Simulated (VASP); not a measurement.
# NdBeF2 (P-6m2) in VASP: a series of runs

NdBeF2 is run at these levels: PBE; tasks: single point, relaxation of cell and atoms.

Everything below comes from runs of VASP 6.6.1. Logs are shortened: lines on timing, memory, paths and dates and some standing lists are left out, and cuts for length are marked.

**1. The cell of the first run**

The structure is hexagonal, space group P-6m2 (No. 187). The conventional cell has a = 4.325 Å, b = 4.325 Å, c = 4.124 Å, α = 90.00°, β = 90.00°, γ = 120.00°. Within 3.3 Å of Nd (site symmetry -6m2) lie 3 Be at 2.50 Å and 6 F at 2.81 Å. Be (site symmetry -6m2) has 2 F at 1.29 Å within 1.7 Å. Within 1.7 Å of F (site symmetry 3m) lie 1 Be at 1.29 Å and 1 F at 1.54 Å.

The cell was generated, and may not be a known phase.

**2. Single point, PBE**

The input, INCAR:

```
SYSTEM = NdBeF2
PREC = Accurate ; ENCUT = 600
EDIFF = 1E-6 ; ISMEAR = 0
SIGMA = 0.1 ; LREAL = .False.
LASPH = .True. ; NELM = 200
ALGO = Normal ; ISIF = 2
LWAVE = .False. ; LCHARG = .True.
GGA = PE ; LELF = .True.
LVHAR = .True. ; NBANDS = 23
GGA_COMPAT = .False. ; LMAXMIX = 6
```

The input, KPOINTS:

```
regular mesh
0
Gamma
  6 6 4
  0 0 0
```

The input, POSCAR:

```
NdBeF2
1.0
    4.3247395400      0.0000000000      0.0000000000
   -2.1623697700      3.7453343100      0.0000000000
    0.0000000000      0.0000000000      4.1242898700
Nd Be F
1 1 2
Direct
    0.3333333300      0.6666666700      0.0000000000
    0.6666666700      0.3333333300      0.0000000000
    0.6666666700      0.3333333300      0.3138613000
    0.6666666700      0.3333333300      0.6861387000
```

Potentials or basis: VASP PAW PBE potentials, release 64 (Nd, Be, F).

Command:

```console
> cat potpaw_PBE.64/Nd/POTCAR potpaw_PBE.64/Be/POTCAR potpaw_PBE.64/F/POTCAR > POTCAR
> mpirun -np 1 vasp_std > vasp.out
```

OUTCAR:

```text
SYSTEM = NdBeF2
   PREC = Accurate
   ENCUT = 600
   EDIFF = 1E-6
   ISMEAR = 0
   LREAL = .False.
   LASPH = .True.
   NELM = 200
   ISIF = 2
   GGA = PE

 ion  position               nearest neighbor table
   1  0.333  0.667  0.000-   2 2.50   2 2.50   2 2.50
   2  0.667  0.333  0.000-   3 1.29   4 1.29   1 2.50   1 2.50   1 2.50
   3  0.667  0.333  0.314-   2 1.29   4 1.54
   4  0.667  0.333  0.686-   2 1.29   3 1.54

  LATTYP: Found a hexagonal cell.
 ALAT       =     4.3247395400
 C/A-ratio  =     0.9536504642

  Lattice vectors:

 A1 = (   4.3247395400,   0.0000000000,   0.0000000000)
 A2 = (  -2.1623697700,   3.7453343100,   0.0000000000)
 A3 = (   0.0000000000,   0.0000000000,   4.1242898700)

Analysis of symmetry for initial positions (statically):
=====================================================================
 Subroutine PRICEL returns:
 Original cell was already a primitive cell.

 Routine SETGRP: Setting up the symmetry group for a
 hexagonal supercell.

 Subroutine GETGRP returns: Found 12 space group operations
 (whereof 12 operations were pure point group operations)
 out of a pool of 24 trial point group operations.

The static configuration has the point symmetry D_3h.

Analysis of symmetry for dynamics (positions and initial velocities):
=====================================================================
 Subroutine PRICEL returns:
 Original cell was already a primitive cell.

 Routine SETGRP: Setting up the symmetry group for a
 hexagonal supercell.

 Subroutine GETGRP returns: Found 12 space group operations
 (whereof 12 operations were pure point group operations)
 out of a pool of 24 trial point group operations.

The dynamic configuration has the point symmetry D_3h.

 Subroutine INISYM returns: Found 12 space group operations
 (whereof 12 operations are pure point group operations),
 and found     1 'primitive' translations

----------------------------------------------------------------------------------------

                                     Primitive cell

  volume of cell :      66.8036

  direct lattice vectors                    reciprocal lattice vectors
     4.324739540  0.000000000  0.000000000     0.231227798  0.133499431  0.000000000
    -2.162369770  3.745334310  0.000000000     0.000000000  0.266998862  0.000000000
     0.000000000  0.000000000  4.124289870     0.000000000  0.000000000  0.242465984

  length of vectors
[... 82 lines left out ...]
   EDIFF  = 0.1E-05   stopping-criterion for ELM
   LREAL  =      F    real-space projection
   EDIFFG = 0.1E-04   stopping-criterion for IOM
   NSW    =      0    number of steps for IOM
   IBRION =     -1    ionic relax: 0-MD 1-quasi-New 2-CG
   NFREE  =      0    steps in history (QN), initial steepest desc. (CG)
   ISIF   =      2    stress and relaxation
   ISYM   =      2    0-nonsym 1-usesym 2-fastsym
   POTIM  = 0.5000    time-step for ionic-motion
   TEBEG  =    0.0;   TEEND  =   0.0 temperature during run
   PSTRESS=    0.0 pullay stress
   NELECT =      30.0000    total number of electrons
   NUPDOWN=      -1.0000    fix difference up-down
   EMIN   =  10.00;   EMAX   =-10.00  energy-range for DOS
   EFERMI =   0.00;   METHOD = LEGACY
   ISMEAR =     0;   SIGMA  =   0.10  broadening in eV -4-tet -1-fermi 0-gaus
   EFERMI_NEDOS =   21; number of points for ismear=-14 and -15
   IALGO  =     38    algorithm
   IMIX   =      4    mixing-type and parameters
     AMIX     =   0.40;   BMIX     =  1.00
     AMIX_MAG =   1.60;   BMIX_MAG =  1.00
  volume/ion in A,a.u.               =      16.70       112.70
  Fermi-wavevector in a.u.,A,eV,Ry     =   1.253666  2.369086 21.383999  1.571680
  Thomas-Fermi vector in A             =   2.387508
   LORBIT       =      0    0 simple, 1 ext, 2 COOP (PROOUT), +10 PAW based schemes
   GGA     = PE    functional components
   LHFCALC =     F    Hartree Fock is set to
   AEXX    =    0.0000 exact exchange contribution
   IVDW    =     0    specifies the selected vdW correction
   LEPSILON=     F    determine dielectric tensor
   LRPA    =     F    only Hartree local field effects (RPA)
 non-spin polarized calculation
 Gauss-broadening in eV      SIGMA  =   0.10
  energy-cutoff  :      600.00
  volume of cell :       66.80
 maximum number of plane-waves:      2284
 NGX is ok and might be reduce to    36
   NGX = 17   NGY = 17   NGZ = 17

 number of electron      29.9999993 magnetization

 Free energy of the ion-electron system (eV)
  ---------------------------------------------------
  ext. energy  EPLUGINS =         0.00000000
  ---------------------------------------------------
  free energy    TOTEN  =       -11.21402979 eV

  energy without entropy =      -11.08686223  energy(sigma->0) =      -11.15044601

 E-fermi :   4.5497     XC(G=0):  -9.2699

 val. band max:        4.5364111801   @ k =   0.3333   0.1667   0.2500
 cond. band min:       4.5515012617   @ k =   0.1667   0.0000   0.5000
 fundamental gap:      0.0150900816
 Fermi energy:         4.5496601974

 k-point     1 :       0.0000    0.0000    0.0000
  band No.  band energies     occupation
      1     -33.0386      2.00000
      2     -24.3747      2.00000
      3     -22.0488      2.00000
      4     -14.5546      2.00000
      5     -14.5546      2.00000
      6     -14.2492      2.00000
[... 535 lines left out ...]
     22       5.9540      0.00000
     23       6.6880      0.00000

------------------------ aborting loop because EDIFF is reached ----------------------------------------

  FORCE on cell =-STRESS in cart. coord.  units (eV):
  Direction    XX          YY          ZZ          XY          YZ          ZX
  --------------------------------------------------------------------------------------
  -------------------------------------------------------------------------------------
  Total        2.9052628      2.9052628     44.8585326      0.0000000      0.0000000     -0.0000000
  in kB       69.6780954     69.6780955   1075.8603900      0.0000000      0.0000000     -0.0000000
  external PRESSURE =     405.0721936 kB  Pullay stress =       0.0000000 kB

 VOLUME and BASIS-vectors are now :
 -----------------------------------------------------------------------------
  energy-cutoff  :      600.00
  volume of cell :       66.80
      direct lattice vectors                 reciprocal lattice vectors
     4.324739540  0.000000000  0.000000000     0.231227798  0.133499431  0.000000000
    -2.162369770  3.745334310  0.000000000     0.000000000  0.266998862  0.000000000
     0.000000000  0.000000000  4.124289870     0.000000000  0.000000000  0.242465984

 POSITION                                       TOTAL-FORCE (eV/Angst)
 -----------------------------------------------------------------------------------
     -0.00000      2.49689      0.00000        -0.000000      0.000000      0.000000
      2.16237      1.24844      0.00000         0.000000      0.000000      0.000000
      2.16237      1.24844      1.29445        -0.000000      0.000000    -10.824857
      2.16237      1.24844      2.82983        -0.000000      0.000000     10.824857
 -----------------------------------------------------------------------------------
    total drift:                               -0.000063      0.000036      0.000000

  FREE ENERGIE OF THE ION-ELECTRON SYSTEM (eV)
  ---------------------------------------------------
  free  energy   TOTEN  =       -11.2140297855 eV

  energy  without entropy=      -11.0868622341  energy(sigma->0) =      -11.15044601
```

OSZICAR:

```text
N       E                     dE             d eps       ncg     rms          rms(c)
DAV:   1     0.295364863253E+03    0.29536E+03   -0.14870E+04  1269   0.358E+03
DAV:   2     0.245480791473E+02   -0.27082E+03   -0.24588E+03  1632   0.484E+02
DAV:   3    -0.126247479451E+02   -0.37173E+02   -0.35529E+02  1597   0.207E+02
DAV:   4    -0.148022841465E+02   -0.21775E+01   -0.20882E+01  1775   0.271E+01
[... 18 lines left out ...]
DAV:  23    -0.112140304275E+02    0.11877E-04   -0.11073E-05  1193   0.352E-02    0.916E-03
DAV:  24    -0.112140277588E+02    0.26687E-05   -0.14134E-06   672   0.983E-03    0.320E-03
DAV:  25    -0.112140316660E+02   -0.39073E-05   -0.53190E-07   560   0.107E-02    0.135E-03
DAV:  26    -0.112140297114E+02    0.19547E-05   -0.14210E-07   532   0.660E-03    0.850E-04
DAV:  27    -0.112140297855E+02   -0.74162E-07   -0.70571E-08   560   0.507E-03
   1 F= -.11214030E+02 E0= -.11150446E+02  d E =-.127168E+00
```

stdout:

```text
POSCAR found type information on POSCAR NdBeF
 POSCAR found :  3 types and       4 ions
 scaLAPACK will be used
 LDA part: xc-table for (Slater+PW92), standard interpolation
 POSCAR, INCAR and KPOINTS ok, starting setup
 FFT: planning ... GRIDC
 FFT: planning ... GRID_SOFT
 FFT: planning ... GRID
 WAVECAR not read
 entering main loop
```

Wall time 45 s (1 thread of Intel Xeon 6975P-C (Granite Rapids), shared host); peak memory 0.23 GiB.

Results:

| Quantity | Value |
| --- | --- |
| Free energy | -11.2140 eV |
| Pressure | 40.5 GPa |
| Largest force | 10.825 eV/Å |
| Band gap on the k mesh | zero (bands 15 and 16 overlap by 0.26 eV) |

Forces in eV/Å, atoms in the order of the input:
```
Nd    0.000   0.000   0.000
Be    0.000   0.000   0.000
F     0.000   0.000 -10.825
F     0.000   0.000  10.825
```

Caveat: the k points lie up to 0.38 Å⁻¹ apart; spin-orbit coupling is left out, which moves the levels of the heavy elements; the run has no spin polarisation; semilocal functionals describe open f shells poorly, which spoils levels, moments and volumes; forces of over 1 eV/Å act on the atoms, so gaps and moduli don't describe the material at rest.

**3. Single point, PBE**

This run uses another cell than the first one, of 29.05 Å³/atom.

The input, INCAR:

```
SYSTEM = NdBeF2
PREC     = Accurate       ! precision mode
ENCUT    = 600            ! plane-wave cutoff, eV
EDIFF    = 1E-6           ! SCF threshold, eV
ISMEAR   = 0              ! smearing method
SIGMA    = 0.1            ! smearing width, eV
LREAL    = .False.        ! projectors in reciprocal space
LASPH    = .True.         ! aspherical terms in the spheres
NELM     = 200            ! most SCF steps
ALGO     = Normal         ! electronic algorithm
ISIF     = 2              ! what is computed and relaxed
LWAVE    = .False.        ! write WAVECAR
LCHARG   = .False.        ! write CHGCAR
GGA      = PE             ! functional
NBANDS   = 23             ! bands
GGA_COMPAT= .False.      
LMAXMIX  = 6              ! l up to which the mixer works
```

KPOINTS is that of step 2.

The input, POSCAR:

```
NdBeF2
1.0
    4.5110231463      0.0000000000      0.0000000000
   -2.2555115732      3.9066606418      0.0000000000
    0.0000000000      0.0000000000      6.5947224296
Nd Be F
1 1 2
Direct
    0.3333333333      0.6666666667      0.0000000000
    0.6666666667      0.3333333333      0.0000000000
    0.6666666667      0.3333333333      0.2327594857
    0.6666666667      0.3333333333      0.7672405143
```

Potentials or basis: VASP PAW PBE potentials, release 64 (Nd, Be, F).

Command:

```console
> cat potpaw_PBE.64/Nd/POTCAR potpaw_PBE.64/Be/POTCAR potpaw_PBE.64/F/POTCAR > POTCAR
> mpirun -np 1 vasp_std > vasp.out
```

OUTCAR:

```text
SYSTEM = NdBeF2
   PREC = Accurate
   ENCUT = 600
   EDIFF = 1E-6
   ISMEAR = 0
   LREAL = .False.
   LASPH = .True.
   NELM = 200
   ISIF = 2
   GGA = PE

 ion  position               nearest neighbor table
   1  0.333  0.667  0.000-   2 2.60   2 2.60   2 2.60
   2  0.667  0.333  0.000-   3 1.53   4 1.53   1 2.60   1 2.60   1 2.60
   3  0.667  0.333  0.233-   2 1.53
   4  0.667  0.333  0.767-   2 1.53

  LATTYP: Found a hexagonal cell.
 ALAT       =     4.5110231463
 C/A-ratio  =     1.4619127891
[... 738 lines left out ...]
  Direction    XX          YY          ZZ          XY          YZ          ZX
  --------------------------------------------------------------------------------------
  -------------------------------------------------------------------------------------
  Total       -0.3062460     -0.3062460     -0.0111814      0.0000000     -0.0000000      0.0000000
  in kB       -4.2218589     -4.2218589     -0.1541446      0.0000000     -0.0000000      0.0000000
  external PRESSURE =      -2.8659541 kB  Pullay stress =       0.0000000 kB

 VOLUME and BASIS-vectors are now :
 -----------------------------------------------------------------------------
  energy-cutoff  :      600.00
  volume of cell :      116.22
      direct lattice vectors                 reciprocal lattice vectors
     4.511023146  0.000000000  0.000000000     0.221679200  0.127986546  0.000000000
    -2.255511573  3.906660642  0.000000000     0.000000000  0.255973091  0.000000000
     0.000000000  0.000000000  6.594722430     0.000000000  0.000000000  0.151636405

 POSITION                                       TOTAL-FORCE (eV/Angst)
 -----------------------------------------------------------------------------------
     -0.00000      2.60444      0.00000        -0.000000      0.000000      0.000000
      2.25551      1.30222      0.00000        -0.000000      0.000000      0.000000
      2.25551      1.30222      1.53498         0.000000      0.000000     -0.000819
      2.25551      1.30222      5.05974         0.000000      0.000000      0.000819
 -----------------------------------------------------------------------------------
    total drift:                               -0.000001      0.000000      0.000000

  FREE ENERGIE OF THE ION-ELECTRON SYSTEM (eV)
  ---------------------------------------------------
  free  energy   TOTEN  =       -17.1948574094 eV

  energy  without entropy=      -17.0968358597  energy(sigma->0) =      -17.14584663
```

stdout:

```text
POSCAR found type information on POSCAR NdBeF
 POSCAR found :  3 types and       4 ions
 scaLAPACK will be used
 LDA part: xc-table for (Slater+PW92), standard interpolation
 POSCAR, INCAR and KPOINTS ok, starting setup
 FFT: planning ... GRIDC
 FFT: planning ... GRID_SOFT
 FFT: planning ... GRID
 WAVECAR not read
 entering main loop
```

It took 90 s on 1 thread of Intel Xeon 6975P-C (Granite Rapids), shared host; peak memory 0.31 GiB.

Results:

```yaml
Free_energy: -17.1949 eV
Pressure: -0.3 GPa
Band_gap_on_the_k_mesh: 0.10 eV
```

Stress tensor (GPa, compression positive):
```
-0.42  0.00  0.00
 0.00 -0.42  0.00
 0.00  0.00 -0.02
```

Caveat: spin-orbit coupling is left out, which moves the levels of the heavy elements; semilocal functionals describe open f shells poorly, which spoils levels, moments and volumes. A k mesh can miss the band edges.

(Part 1 of 2 ends here.)
